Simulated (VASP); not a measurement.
# NiSb (P6_3/mmc) in VASP: further runs, part 2 of 2

VASP 6.6.1. The steps go on from the part before.

## 3. Single point, PBE, collinear spin, ferromagnetic start

Contents of INCAR:

```
SYSTEM = NiSb
  ALGO = Normal
  EDIFF = 1E-6
  ENCUT = 690
  GGA = PE
  GGA_COMPAT = .FALSE.
  ISIF = 2
  ISMEAR = -1
  ISPIN = 2
  LASPH = .TRUE.
  LCHARG = .FALSE.
  LMAXMIX = 4
  LORBIT = 11
  LREAL = .FALSE.
  LWAVE = .FALSE.
  MAGMOM = 0 0 0.25 0.25
  NBANDS = 45
  NELM = 200
  NUPDOWN = 0.5
  PREC = Accurate
  SIGMA = 0.05
```

Contents of KPOINTS:

```
k-points
0
G
  7 7 5
  0 0 0
```

Contents of POSCAR:

```
NiSb
1.0
    3.9280000000      0.0000000000      0.0000000000
   -1.9640000000      3.4017477861      0.0000000000
    0.0000000000      0.0000000000      5.1200000000
Sb Ni
2 2
Direct
    0.6666666667      0.3333333333      0.7500000000
    0.3333333333      0.6666666667      0.2500000000
    0.0000000000      0.0000000000      0.5000000000
    0.0000000000      0.0000000000      0.0000000000
```

Potentials or basis: VASP PAW PBE potentials, release 64 (Sb_d_GW, Ni_sv_GW).

On the command line:

```console
cat potpaw_PBE.64/Sb_d_GW/POTCAR potpaw_PBE.64/Ni_sv_GW/POTCAR > POTCAR
mpirun -np 1 vasp_std > vasp.out
```

OUTCAR:

```text
SYSTEM = NiSb
   EDIFF = 1E-6
   ENCUT = 690
   GGA = PE
   ISIF = 2
   ISMEAR = -1
   ISPIN = 2
   LASPH = .TRUE.
   LORBIT = 11
   LREAL = .FALSE.
   NELM = 200
   NUPDOWN = 0.5
   PREC = Accurate

 ion  position               nearest neighbor table
   1  0.667  0.333  0.750-   3 2.60   4 2.60   3 2.60   4 2.60   3 2.60   4 2.60   2 3.42   2 3.42
                             2 3.42   2 3.42   2 3.42   2 3.42
   2  0.333  0.667  0.250-   3 2.60   4 2.60   3 2.60   4 2.60   3 2.60   4 2.60   1 3.42   1 3.42
                             1 3.42   1 3.42   1 3.42   1 3.42
   3  0.000  0.000  0.500-   4 2.56   4 2.56   1 2.60   2 2.60   1 2.60   2 2.60   1 2.60   2 2.60

   4  0.000  0.000  0.000-   3 2.56   3 2.56   1 2.60   2 2.60   1 2.60   2 2.60   1 2.60   2 2.60

  LATTYP: Found a hexagonal cell.
 ALAT       =     3.9280000000
 C/A-ratio  =     1.3034623218

  Lattice vectors:

 A1 = (   3.9280000000,   0.0000000000,   0.0000000000)
 A2 = (  -1.9640000000,   3.4017477861,   0.0000000000)
 A3 = (   0.0000000000,   0.0000000000,   5.1200000000)

Analysis of symmetry for initial positions (statically):
=====================================================================
 Subroutine PRICEL returns:
 Original cell was already a primitive cell.

 Routine SETGRP: Setting up the symmetry group for a
 hexagonal supercell.

 Subroutine GETGRP returns: Found 24 space group operations
 (whereof 12 operations were pure point group operations)
 out of a pool of 24 trial point group operations.

The static configuration has the point symmetry D_3d.
 The point group associated with its full space group is D_6h.

Analysis of symmetry for dynamics (positions and initial velocities):
=====================================================================
 Subroutine PRICEL returns:
 Original cell was already a primitive cell.

 Routine SETGRP: Setting up the symmetry group for a
 hexagonal supercell.

 Subroutine GETGRP returns: Found 24 space group operations
 (whereof 12 operations were pure point group operations)
 out of a pool of 24 trial point group operations.

The dynamic configuration has the point symmetry D_3d.
 The point group associated with its full space group is D_6h.

Analysis of structural, dynamic, and magnetic symmetry:
=====================================================================
 Subroutine PRICEL returns:
 Original cell was already a primitive cell.

 Routine SETGRP: Setting up the symmetry group for a
 hexagonal supercell.

 Subroutine GETGRP returns: Found 24 space group operations
 (whereof 12 operations were pure point group operations)
 out of a pool of 24 trial point group operations.

The overall configuration has the point symmetry D_3d.
 The point group associated with its full space group is D_6h.

 Subroutine INISYM returns: Found 24 space group operations
 (whereof 12 operations are pure point group operations),
 and found     1 'primitive' translations

----------------------------------------------------------------------------------------

                                     Primitive cell

  volume of cell :      68.4138

  direct lattice vectors                    reciprocal lattice vectors
     3.928000000  0.000000000  0.000000000     0.254582485  0.146983266  0.000000000
[... 91 lines left out ...]
   EDIFFG = 0.1E-04   stopping-criterion for IOM
   NSW    =      0    number of steps for IOM
   IBRION =     -1    ionic relax: 0-MD 1-quasi-New 2-CG
   NFREE  =      0    steps in history (QN), initial steepest desc. (CG)
   ISIF   =      2    stress and relaxation
   ISYM   =      2    0-nonsym 1-usesym 2-fastsym
   POTIM  = 0.5000    time-step for ionic-motion
   TEBEG  =    0.0;   TEEND  =   0.0 temperature during run
   PSTRESS=    0.0 pullay stress
   NELECT =      66.0000    total number of electrons
   NUPDOWN=       0.5000    fix difference up-down
   EMIN   =  10.00;   EMAX   =-10.00  energy-range for DOS
   EFERMI =   0.00;   METHOD = LEGACY
   ISMEAR =    -1;   SIGMA  =   0.05  broadening in eV -4-tet -1-fermi 0-gaus
   EFERMI_NEDOS =   21; number of points for ismear=-14 and -15
   IALGO  =     38    algorithm
   IMIX   =      4    mixing-type and parameters
     AMIX     =   0.40;   BMIX     =  1.00
     AMIX_MAG =   1.60;   BMIX_MAG =  1.00
  volume/ion in A,a.u.               =      17.10       115.42
  Fermi-wavevector in a.u.,A,eV,Ry     =   1.617614  3.056848 35.602036  2.616676
  Thomas-Fermi vector in A             =   2.712011
   LORBIT       =     11    0 simple, 1 ext, 2 COOP (PROOUT), +10 PAW based schemes
   GGA     = PE    functional components
   LHFCALC =     F    Hartree Fock is set to
   AEXX    =    0.0000 exact exchange contribution
   IVDW    =     0    specifies the selected vdW correction
   LEPSILON=     F    determine dielectric tensor
   LRPA    =     F    only Hartree local field effects (RPA)
 spin polarized calculation
  energy-cutoff  :      690.00
  volume of cell :       68.41
 maximum number of plane-waves:      2848
 NGX is ok and might be reduce to    36

 number of electron      66.0000041 magnetization       0.5000001

 Free energy of the ion-electron system (eV)
  ---------------------------------------------------
  ext. energy  EPLUGINS =         0.00000000
  ---------------------------------------------------
  free energy    TOTEN  =       -22.12602210 eV

  energy without entropy =      -22.10478577  energy(sigma->0) =      -22.11540393

 E-fermi :   7.7225     XC(G=0): -12.0507

 val. band max:        8.0330150703   @ k =   0.1429   0.1429   0.4000
 cond. band min:       7.7327073360   @ k =   0.1429  -0.0000   0.0000
 fundamental gap:     -0.3003077343
 Fermi energy:         8.0492798746

 spin component 1

 k-point     1 :       0.0000    0.0000    0.0000
  band No.  band energies     occupation
      1     -95.5694      1.00000
      2     -95.5620      1.00000
      3     -56.0259      1.00000
      4     -55.9833      1.00000
      5     -55.9833      1.00000
      6     -55.9754      1.00000
[... 1141 lines left out ...]
     44      18.2779      0.00000
     45      18.9294      0.00000
 Fermi energy:         7.7225159511

 spin component 2

 k-point     1 :       0.0000    0.0000    0.0000
  band No.  band energies     occupation
      1     -95.3580      1.00000
      2     -95.3505      1.00000
      3     -55.7927      1.00000
      4     -55.7915      1.00000
      5     -55.7915      1.00000
      6     -55.7835      1.00000
[... 1141 lines left out ...]
     44      18.3369      0.00000
     45      18.9977      0.00000

------------------------ aborting loop because EDIFF is reached ----------------------------------------

  FORCE on cell =-STRESS in cart. coord.  units (eV):
  Direction    XX          YY          ZZ          XY          YZ          ZX
  --------------------------------------------------------------------------------------
  -------------------------------------------------------------------------------------
  Total        1.9698859      1.9698859      1.2563029      0.0000000      0.0000000      0.0000000
  in kB       46.1326180     46.1326180     29.4212681      0.0000000      0.0000000      0.0000000
  external PRESSURE =      40.5621681 kB  Pullay stress =       0.0000000 kB

 VOLUME and BASIS-vectors are now :
 -----------------------------------------------------------------------------
  energy-cutoff  :      690.00
  volume of cell :       68.41
      direct lattice vectors                 reciprocal lattice vectors
     3.928000000  0.000000000  0.000000000     0.254582485  0.146983266  0.000000000
    -1.964000000  3.401747786  0.000000000     0.000000000  0.293966532  0.000000000
     0.000000000  0.000000000  5.120000000     0.000000000  0.000000000  0.195312500

 POSITION                                       TOTAL-FORCE (eV/Angst)
 -----------------------------------------------------------------------------------
      1.96400      1.13392      3.84000         0.000000     -0.000000      0.000000
     -0.00000      2.26783      1.28000        -0.000000      0.000000      0.000000
      0.00000      0.00000      2.56000         0.000000      0.000000      0.000000
      0.00000      0.00000      0.00000        -0.000000      0.000000      0.000000
 -----------------------------------------------------------------------------------
    total drift:                               -0.000001      0.000000     -0.000000

  FREE ENERGIE OF THE ION-ELECTRON SYSTEM (eV)
  ---------------------------------------------------
  free  energy   TOTEN  =       -22.1260220957 eV

  energy  without entropy=      -22.1047857699  energy(sigma->0) =      -22.11540393

 total charge

# of ion       s       p       d       f       tot
--------------------------------------------------
    1        1.249   1.443  10.075   0.031  12.798
    2        1.249   1.443  10.075   0.031  12.798
    3        2.216   6.281   7.921   0.003  16.420
    4        2.216   6.281   7.921   0.003  16.420
--------------------------------------------------
tot          6.930  15.446  35.992   0.067  58.435

 magnetization (x)

# of ion       s       p       d       f       tot
--------------------------------------------------
    1        0.015   0.029   0.002   0.000   0.046
    2        0.015   0.029   0.002   0.000   0.046
    3        0.002   0.007   0.170   0.000   0.179
    4        0.002   0.007   0.170   0.000   0.179
--------------------------------------------------
tot          0.035   0.071   0.342   0.001   0.449
```

stdout:

```text
POSCAR found type information on POSCAR SbNi
 POSCAR found :  2 types and       4 ions
 scaLAPACK will be used
 LDA part: xc-table for (Slater+PW92), standard interpolation
 POSCAR, INCAR and KPOINTS ok, starting setup
 FFT: planning ... GRIDC
 FFT: planning ... GRID_SOFT
 FFT: planning ... GRID
 WAVECAR not read
 entering main loop
```

Run time: 7 min. Hardware: 1 thread of Intel Xeon 6975P-C (Granite Rapids), shared host; peak memory 0.41 GiB.

Results:

| Item | Value |
| --- | --- |
| Free energy | -22.1260 eV |
| Pressure | 4.1 GPa |
| Net moment | 0.50 μB per cell |
| Site moments | Sb +0.05; Ni +0.18 μB |
| Valence electrons inside the program's atomic spheres | Sb 12.80; Ni 16.42 |

Caveat: the cell stands under pressure; spin-orbit coupling is left out, which moves the levels of the heavy elements; the total moment is fixed, so each spin has its own Fermi level and the state may be an excited one.

## 4. Single point, PBE, collinear spin, ferromagnetic start

Contents of INCAR:

```
SYSTEM = NiSb
ALGO = Normal
EDIFF = 1E-6
ENCUT = 690
GGA = PE
GGA_COMPAT = .FALSE.
ISIF = 2
ISMEAR = -1
ISPIN = 2
LASPH = .TRUE.
LCHARG = .FALSE.
LMAXMIX = 4
LORBIT = 11
LREAL = .FALSE.
LWAVE = .FALSE.
MAGMOM = 0 0 1 1
NBANDS = 45
NELM = 200
NUPDOWN = 2.0
PREC = Accurate
SIGMA = 0.05
```

KPOINTS is that of step 3.

POSCAR is that of step 3.

On the command line:

```console
cat potpaw_PBE.64/Sb_d_GW/POTCAR potpaw_PBE.64/Ni_sv_GW/POTCAR > POTCAR
mpirun -np 1 vasp_std > vasp.out
```

It took 5.4 min on 1 thread of Intel Xeon Platinum 8375C at 2.90GHz (Ice Lake), shared host; peak memory 0.41 GiB.

It converged, with:

```
Free energy                                           : -21.4334 eV
Pressure                                              : 7.5 GPa
Net moment                                            : 2.00 μB per cell
Site moments                                          : Sb +0.22; Ni +0.64 μB
Valence electrons inside the program's atomic spheres : Sb 12.82; Ni 16.40
```

Stress tensor (GPa, compression positive):
```
8.21 0.00 0.00
0.00 8.21 0.00
0.00 0.00 6.19
```

Caveat: the cell stands under pressure; spin-orbit coupling is left out, which moves the levels of the heavy elements; the total moment is fixed, so each spin has its own Fermi level and the state may be an excited one.

## 5. Summary

| fixed moment (μB) | pressure (GPa) | moment (μB) |
| --- | --- | --- |
| 1.0 | 4.6 | 1.00 |
| 0.5 | 4.1 | 0.50 |
| 2.0 | 7.5 | 2.00 |

Alike in all rows: task single point; level PBE; potentials or basis VASP PAW PBE potentials, release 64 (Sb_d_GW, Ni_sv_GW); spin collinear, ferromagnetic start; cell as given; k mesh 7 × 7 × 5; cutoff (eV) 690; smearing fermi-dirac 0.05 eV.

Caveats: the cell stands under pressure; spin-orbit coupling is left out, which moves the levels of the heavy elements; the total moment is fixed, so each spin has its own Fermi level and the state may be an excited one.

Total energies depend on the potentials used, so only differences within one code and one set of settings carry meaning.
